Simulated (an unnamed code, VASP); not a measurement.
**Ti in VASP and in the unnamed code**

```xyz
6
Lattice="-4.5791 0.0000 0.0000 -2.2895 3.9656 2.8318 -2.2895 3.9656 -2.8318" Properties=species:S:1:pos:R:3 pbc="T T T"
Ti    0.0000    0.0000    0.0000
Ti   -2.2895    3.9656    0.0000
Ti   -4.7211    2.6437    1.3687
Ti   -4.4371    2.6437   -1.4631
Ti   -4.7211    5.2875   -1.3687
Ti   -4.4371    5.2875    1.4631
```

Change from the starting cell: mode 4 frozen in at -0.142 Å and mode 5 at -0.047 Å (largest displacements).

Alike in both runs: task single point; functional PBE; k mesh 10 × 10 × 10; occupations gaussian, width 0.15 eV; no spin polarisation.

|  | VASP | unnamed code |
| --- | --- | --- |
| version | VASP 6.6.1 | unnamed code |
| potentials or method | VASP PAW PBE potentials, release 64 (Ti_sv) | scalar-relativistic, plane waves, PAW |
| plane-wave cutoff (eV) | 550 | 520 |
| valence electrons in the cell | 72 | 72 |

```tsv
	VASP	unnamed code	unnamed code less VASP
gap on the k mesh at the Fermi level (eV)	none	none	-
pressure (GPa)	-0.1	0.1	+0.19
traceless stress, the component that is largest in VASP (GPa)	1.17	1.18	+0.004
rms of the force components (eV/Å)	0.151	0.153	+0.0012
```

Atom by atom the forces differ by 0.001 eV/Å (rms over components). A gap of «none» marks a metal or a gap that the smearing closes.

Time and hardware:

|  | VASP | unnamed code |
| --- | --- | --- |
| wall time | not given | 24 s |
| run on | 4 cores (one MPI rank each) | 4 threads |
| processor | Intel Xeon 6975P-C (Granite Rapids) | Intel Xeon Platinum 8488C (Sapphire Rapids) |
| launch command | `mpirun -np 4 vasp_std > vasp.out` | `dft run input.yaml --threads 4 --pin off --max-ram 8192MiB --backend cpu --events-out ev --progress --plain --runs-dir out` |

Each run was timed once on a host shared with other jobs, which can slow it. A time includes anything else that the run computed. The unnamed code was a development build. These times show the scale of the cost.
